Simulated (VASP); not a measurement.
# MoS2 in VASP: a series of runs

Aim: see how the results for MoS2 move with the level of theory and the settings. Levels: r2SCAN, PBE+D3(BJ). Tasks: single point.

All numbers are computed with VASP 6.6.1; they aren't measurements. Logs are shortened: lines on timing, memory, paths and dates and some standing lists are left out, and cuts for length are marked.

## Step 1: The cell of the first run

The cell holds a slab with vacuum, 9 atoms: a = 3.151 Å, b = 3.151 Å, c = 56.443 Å, α = 90.00°, β = 90.00°, γ = 120.00°.

## Step 2: Single point, r2SCAN

Input file POSCAR:

```
MoS2
1.0
    3.1509023687      0.0000000000      0.0000000000
   -1.5754511843      2.7287614961      0.0000000000
    0.0000000000      0.0000000000     56.4427220620
S Mo
6 3
Direct
    0.3333333333      0.6666666667      0.3649873716
    0.3333333333      0.6666666667      0.4205181369
    0.6666666667      0.3333333333      0.4722649671
    0.6666666667      0.3333333333      0.5277350329
    0.3333333333      0.6666666667      0.5794818631
    0.3333333333      0.6666666667      0.6350126284
    0.6666666667      0.3333333333      0.3927672632
    0.3333333333      0.6666666667      0.5000000000
    0.6666666667      0.3333333333      0.6072327368
```

Input file INCAR.step1:

```
SYSTEM = MoS2
PREC     = Accurate       ! precision mode
ENCUT    = 520            ! plane-wave cutoff, eV
ISMEAR   = 0              ! smearing method
SIGMA    = 0.02           ! smearing width, eV
LREAL    = .False.        ! projectors in reciprocal space
LASPH    = .True.         ! aspherical terms in the spheres
NELM     = 80             ! most SCF steps
LDIPOL   = .True.       
IDIPOL   = 3            
DIPOL    = 0.5 0.5 0.500
NBANDS   = 49             ! bands
GGA      = PE             ! functional
ALGO     = Normal         ! electronic algorithm
EDIFF    = 1E-4           ! SCF threshold, eV
LWAVE    = .True.         ! write WAVECAR
LCHARG   = .False.        ! write CHGCAR
```

Input file INCAR.step2:

```
SYSTEM = MoS2
PREC     = Accurate       ! precision mode
ENCUT    = 520            ! plane-wave cutoff, eV
EDIFF    = 1E-6           ! SCF threshold, eV
ISMEAR   = 0              ! smearing method
SIGMA    = 0.02           ! smearing width, eV
LREAL    = .False.        ! projectors in reciprocal space
LASPH    = .True.         ! aspherical terms in the spheres
NELM     = 80             ! most SCF steps
ALGO     = Normal         ! electronic algorithm
ISIF     = 2              ! what is computed and relaxed
LWAVE    = .False.        ! write WAVECAR
LCHARG   = .False.        ! write CHGCAR
LDIPOL   = .True.       
IDIPOL   = 3            
DIPOL    = 0.5 0.5 0.500
METAGGA  = R2SCAN         ! meta-GGA
LMIXTAU  = .True.       
NBANDS   = 49             ! bands
ISTART   = 1
```

Input file KPOINTS:

```
Automatic mesh
0
Gamma
  12 12 1
  0 0 0
```

Potentials or basis: VASP PAW PBE potentials, release 64 (S, Mo_sv).

The run is started by

```bash
$ cat potpaw_PBE.64/S/POTCAR potpaw_PBE.64/Mo_sv/POTCAR > POTCAR
$ cp INCAR.step1 INCAR
$ mpirun -np 1 vasp_std > vasp.out
$ cp INCAR.step2 INCAR
$ mpirun -np 1 vasp_std > vasp.out
```

OUTCAR:

```text
SYSTEM = MoS2
   PREC = Accurate
   ENCUT = 520
   EDIFF = 1E-6
   ISMEAR = 0
   LREAL = .False.
   LASPH = .True.
   NELM = 80
   ISIF = 2
   METAGGA = R2SCAN
   ISTART = 1

 ion  position               nearest neighbor table
   1  0.333  0.667  0.365-   7 2.40   7 2.40   7 2.40
   2  0.333  0.667  0.421-   7 2.40   7 2.40   7 2.40
   3  0.667  0.333  0.472-   8 2.40   8 2.40   8 2.40
   4  0.667  0.333  0.528-   8 2.40   8 2.40   8 2.40
   5  0.333  0.667  0.579-   9 2.40   9 2.40   9 2.40
   6  0.333  0.667  0.635-   9 2.40   9 2.40   9 2.40
   7  0.667  0.333  0.393-   2 2.40   2 2.40   2 2.40   1 2.40   1 2.40   1 2.40
   8  0.333  0.667  0.500-   3 2.40   4 2.40   3 2.40   4 2.40   3 2.40   4 2.40
   9  0.667  0.333  0.607-   5 2.40   5 2.40   5 2.40   6 2.40   6 2.40   6 2.40

  LATTYP: Found a hexagonal cell.
 ALAT       =     3.1509023687
 C/A-ratio  =    17.9131929388

  Lattice vectors:

 A1 = (   3.1509023687,   0.0000000000,   0.0000000000)
 A2 = (  -1.5754511843,   2.7287614961,   0.0000000000)
 A3 = (   0.0000000000,   0.0000000000,  56.4427220620)

Analysis of symmetry for initial positions (statically):
=====================================================================
 Subroutine PRICEL returns:
 Original cell was already a primitive cell.

 Routine SETGRP: Setting up the symmetry group for a
 hexagonal supercell.

 Subroutine GETGRP returns: Found 12 space group operations
 (whereof 12 operations were pure point group operations)
 out of a pool of 24 trial point group operations.

The static configuration has the point symmetry D_3h.

Analysis of symmetry for dynamics (positions and initial velocities):
=====================================================================
 Subroutine PRICEL returns:
 Original cell was already a primitive cell.

 Routine SETGRP: Setting up the symmetry group for a
 hexagonal supercell.

 Subroutine GETGRP returns: Found 12 space group operations
 (whereof 12 operations were pure point group operations)
 out of a pool of 24 trial point group operations.

The dynamic configuration has the point symmetry D_3h.

 Subroutine INISYM returns: Found 12 space group operations
 (whereof 12 operations are pure point group operations),
 and found     1 'primitive' translations

----------------------------------------------------------------------------------------

                                     Primitive cell

  volume of cell :     485.2980

  direct lattice vectors                    reciprocal lattice vectors
     3.150902369  0.000000000  0.000000000     0.317369402  0.183233310  0.000000000
    -1.575451184  2.728761496  0.000000000     0.000000000  0.366466619  0.000000000
     0.000000000  0.000000000 56.442722062     0.000000000  0.000000000  0.017717076

  length of vectors
     3.150902369  3.150902369 56.442722062     0.366466619  0.366466619  0.017717076

  position of ions in fractional coordinates (direct lattice)
     0.333333333  0.666666667  0.364987372
     0.333333333  0.666666667  0.420518137
     0.666666667  0.333333333  0.472264967
     0.666666667  0.333333333  0.527735033
     0.333333333  0.666666667  0.579481863
     0.333333333  0.666666667  0.635012628
     0.666666667  0.333333333  0.392767263
     0.333333333  0.666666667  0.500000000
     0.666666667  0.333333333  0.607232737

  ion indices of the primitive-cell ions
   primitive index   ion index
                 1           1
                 2           2
                 3           3
                 4           4
                 5           5
                 6           6
                 7           7
                 8           8
                 9           9

----------------------------------------------------------------------------------------

 KPOINTS: Automatic mesh

Automatic generation of k-mesh.
 Grid dimensions read from file:
 generate k-points for:   12   12    1

 Generating k-lattice:

  Cartesian coordinates                     Fractional coordinates (reciprocal lattice)
     0.026447450  0.015269442  0.000000000     0.083333333 -0.000000000  0.000000000
     0.000000000  0.030538885  0.000000000     0.000000000  0.083333333  0.000000000
     0.000000000  0.000000000  0.017717076     0.000000000  0.000000000  1.000000000

  Length of vectors
     0.030538885  0.030538885  0.017717076

  Shift w.r.t. Gamma in fractional coordinates (k-lattice)
     0.000000000  0.000000000  0.000000000

 Subroutine IBZKPT returns following result:
 ===========================================

 Found     19 irreducible k-points:

 Following reciprocal coordinates:
            Coordinates               Weight
  0.000000  0.000000  0.000000      1.000000
  0.083333 -0.000000  0.000000      6.000000
  0.166667 -0.000000  0.000000      6.000000
  0.250000  0.000000  0.000000      6.000000
  0.333333 -0.000000  0.000000      6.000000
  0.416667  0.000000  0.000000      6.000000
[... 11 lines left out ...]
  0.333333  0.250000  0.000000     12.000000
  0.333333  0.333333  0.000000      2.000000
   k-points           NKPTS =     19   k-points in BZ     NKDIM =     19   number of bands    NBANDS=     49
   number of dos      NEDOS =    301   number of ions     NIONS =      9
   total plane-waves  NPLWV = 241920
   dimension x,y,z NGX =    24 NGY =   24 NGZ =  420
   dimension x,y,z NGXF=    48 NGYF=   48 NGZF=  840
   ions per type =               6   3
   NGX,Y,Z   is equivalent  to a cutoff of  12.66, 12.66, 12.37 a.u.
   NGXF,Y,Z  is equivalent  to a cutoff of  25.33, 25.33, 24.74 a.u.
 SYSTEM =  MoS2
   PREC   = accura    normal or accurate (medium, high low for compatibility)
   ISTART =      1    job   : 0-new  1-cont  2-samecut
   ICHARG =      0    charge: 1-file 2-atom 10-const
   ISPIN  =      1    spin polarized calculation?
   LNONCOLLINEAR =      F non collinear calculations
   LSORBIT =      F    spin-orbit coupling
   LASPH  =      T    aspherical Exc in radial PAW
   ENCUT  =  520.0 eV  38.22 Ry    6.18 a.u.   5.86  5.86104.95*2*pi/ulx,y,z
   NELM   =     80;   NELMIN=  2; NELMDL=  0     # of ELM steps
   EDIFF  = 0.1E-05   stopping-criterion for ELM
   LREAL  =      F    real-space projection
   EDIFFG = 0.1E-04   stopping-criterion for IOM
   NSW    =      0    number of steps for IOM
   IBRION =     -1    ionic relax: 0-MD 1-quasi-New 2-CG
   NFREE  =      0    steps in history (QN), initial steepest desc. (CG)
   ISIF   =      2    stress and relaxation
   ISYM   =      2    0-nonsym 1-usesym 2-fastsym
   POTIM  = 0.5000    time-step for ionic-motion
   TEBEG  =    0.0;   TEEND  =   0.0 temperature during run
   PSTRESS=    0.0 pullay stress
   NELECT =      78.0000    total number of electrons
   NUPDOWN=      -1.0000    fix difference up-down
   EMIN   =  10.00;   EMAX   =-10.00  energy-range for DOS
   EFERMI =   0.00;   METHOD = LEGACY
   ISMEAR =     0;   SIGMA  =   0.02  broadening in eV -4-tet -1-fermi 0-gaus
   EFERMI_NEDOS =   21; number of points for ismear=-14 and -15
   IALGO  =     38    algorithm
   IMIX   =      4    mixing-type and parameters
     AMIX     =   0.40;   BMIX     =  1.00
     AMIX_MAG =   1.60;   BMIX_MAG =  1.00
  volume/ion in A,a.u.               =      53.92       363.88
  Fermi-wavevector in a.u.,A,eV,Ry     =   0.890096  1.682038 10.779501  0.792271
  Thomas-Fermi vector in A             =   2.011742
   LORBIT       =      0    0 simple, 1 ext, 2 COOP (PROOUT), +10 PAW based schemes
   METAGGA = R2SCAN    functional components
   LHFCALC =     F    Hartree Fock is set to
   AEXX    =    0.0000 exact exchange contribution
   IVDW    =     0    specifies the selected vdW correction
   LEPSILON=     F    determine dielectric tensor
   LRPA    =     F    only Hartree local field effects (RPA)
 non-spin polarized calculation
 Gauss-broadening in eV      SIGMA  =   0.02
  energy-cutoff  :      520.00
  volume of cell :      485.30
 maximum number of plane-waves:     13128
 NGX is ok and might be reduce to    24

 dipolmoment           0.000000      0.000000      0.000000 electrons x Angstroem

 number of electron      78.0000003 magnetization

 dipolmoment           0.000000      0.000000     -0.000000 electrons x Angstroem

 Free energy of the ion-electron system (eV)
  ---------------------------------------------------
  ext. energy  EPLUGINS =         0.00000000
  ---------------------------------------------------
  free energy    TOTEN  =      -134.97762770 eV

  energy without entropy =     -134.97762770  energy(sigma->0) =     -134.97762770

 E-fermi :  -1.1075     XC(G=0):  -3.8977

 val. band max:       -1.2293821467   @ k =   0.0000   0.0000   0.0000
 cond. band min:      -0.0978772615   @ k =   0.1667   0.1667   0.0000
 fundamental gap:      1.1315048852
 Fermi energy:        -1.1074797811

 k-point     1 :       0.0000    0.0000    0.0000
  band No.  band energies     occupation
      1     -64.6424      2.00000
      2     -64.6404      2.00000
      3     -64.6404      2.00000
      4     -38.0769      2.00000
      5     -38.0742      2.00000
      6     -38.0742      2.00000
[... 41 lines left out ...]
     48       1.3680      0.00000
     49       1.3753      0.00000

 k-point     2 :       0.0833   -0.0000    0.0000
  band No.  band energies     occupation
      1     -64.6392      2.00000
      2     -64.6373      2.00000
      3     -64.6373      2.00000
      4     -38.0708      2.00000
      5     -38.0681      2.00000
      6     -38.0681      2.00000
[... 41 lines left out ...]
     48       1.3008      0.00000
     49       1.3228      0.00000

 k-point     3 :       0.1667   -0.0000    0.0000
  band No.  band energies     occupation
      1     -64.6306      2.00000
      2     -64.6286      2.00000
      3     -64.6286      2.00000
      4     -38.0540      2.00000
      5     -38.0514      2.00000
      6     -38.0514      2.00000
[... 41 lines left out ...]
     48       1.2242      0.00000
     49       1.7008      0.00000

 k-point     4 :       0.2500    0.0000    0.0000
  band No.  band energies     occupation
      1     -64.6187      2.00000
      2     -64.6168      2.00000
      3     -64.6168      2.00000
      4     -38.0510      2.00000
      5     -38.0469      2.00000
      6     -38.0469      2.00000
[... 717 lines left out ...]
     48       1.8325      0.00000
     49       2.8803      0.00000

 k-point    18 :       0.3333    0.2500    0.0000
  band No.  band energies     occupation
      1     -64.5906      2.00000
      2     -64.5887      2.00000
      3     -64.5887      2.00000
      4     -38.1920      2.00000
      5     -38.1876      2.00000
      6     -38.1876      2.00000
[... 41 lines left out ...]
     48       1.8801      0.00000
     49       3.0952      0.00000

 k-point    19 :       0.3333    0.3333    0.0000
  band No.  band energies     occupation
      1     -64.5890      2.00000
      2     -64.5871      2.00000
      3     -64.5871      2.00000
      4     -38.1587      2.00000
      5     -38.1543      2.00000
      6     -38.1543      2.00000
[... 41 lines left out ...]
     48       1.9575      0.00000
     49       3.4125      0.00000

------------------------ aborting loop because EDIFF is reached ----------------------------------------

 vacuum level on the upper side and lower side of the slab       (xc-potential included)        -0.005        -0.005

  FORCE on cell =-STRESS in cart. coord.  units (eV):
  Direction    XX          YY          ZZ          XY          YZ          ZX
  --------------------------------------------------------------------------------------
  -------------------------------------------------------------------------------------
  Total        3.1574674      3.1574674      0.8090863      0.0000000      0.0000000      0.0000000
  in kB       10.4241580     10.4241580      2.6711419      0.0000000      0.0000000      0.0000000
  external PRESSURE =       7.8398193 kB  Pullay stress =       0.0000000 kB

 VOLUME and BASIS-vectors are now :
 -----------------------------------------------------------------------------
  energy-cutoff  :      520.00
  volume of cell :      485.30
      direct lattice vectors                 reciprocal lattice vectors
     3.150902369  0.000000000  0.000000000     0.317369402  0.183233310  0.000000000
    -1.575451184  2.728761496  0.000000000     0.000000000  0.366466619  0.000000000
     0.000000000  0.000000000 56.442722062     0.000000000  0.000000000  0.017717076

 POSITION                                       TOTAL-FORCE (eV/Angst)
 -----------------------------------------------------------------------------------
     -0.00000      1.81917     20.60088         0.000000     -0.000000      0.093292
     -0.00000      1.81917     23.73519        -0.000000      0.000000     -0.210739
      1.57545      0.90959     26.65592         0.000000     -0.000000      0.191861
      1.57545      0.90959     29.78680         0.000000     -0.000000     -0.191861
     -0.00000      1.81917     32.70753        -0.000000      0.000000      0.210739
     -0.00000      1.81917     35.84184         0.000000     -0.000000     -0.093292
      1.57545      0.90959     22.16885        -0.000000      0.000000     -0.081917
     -0.00000      1.81917     28.22136        -0.000000      0.000000      0.000000
      1.57545      0.90959     34.27387         0.000000      0.000000      0.081917
 -----------------------------------------------------------------------------------
    total drift:                               -0.000000      0.000000      0.000000

  FREE ENERGIE OF THE ION-ELECTRON SYSTEM (eV)
  ---------------------------------------------------
  free  energy   TOTEN  =      -134.9776276982 eV

  energy  without entropy=     -134.9776276982  energy(sigma->0) =     -134.97762770

 vacuum level on the upper side and lower side of the slab         4.233         4.233
```

It took 1.9 h on 1 thread of Intel Xeon 8259CL, shared host; peak memory 0.82 GiB.

Results:

```
Free energy            : -134.9776 eV
Largest force          : 0.211 eV/Å
Band gap on the k mesh : 1.13 eV (least direct gap 1.84 eV)
```

Forces on the atoms (eV/Å):
```
S    0.000  0.000  0.093
S    0.000  0.000 -0.211
S    0.000  0.000  0.192
S    0.000  0.000 -0.192
S    0.000  0.000  0.211
S    0.000  0.000 -0.093
Mo   0.000  0.000 -0.082
Mo   0.000  0.000  0.000
Mo   0.000  0.000  0.082
```

Levels at points of the mesh, in eV from the valence-band top:
```csv
k point,band 35,band 36,band 37,band 38,band 39,band 40,band 41,band 42,band 43,band 44
"(0.00, 0.00, 0.00)",-2.18,-1.76,-0.98,-0.35,0.00,2.34,2.34,2.36,2.36,2.38
"(0.50, 0.00, 0.00)",-1.66,-1.58,-1.39,-1.32,-1.29,1.84,1.87,1.88,2.27,2.38
```

Caveat: the PAW data sets were made with another functional, which shifts forces and pressure a little.

[end of part 1 of 3]
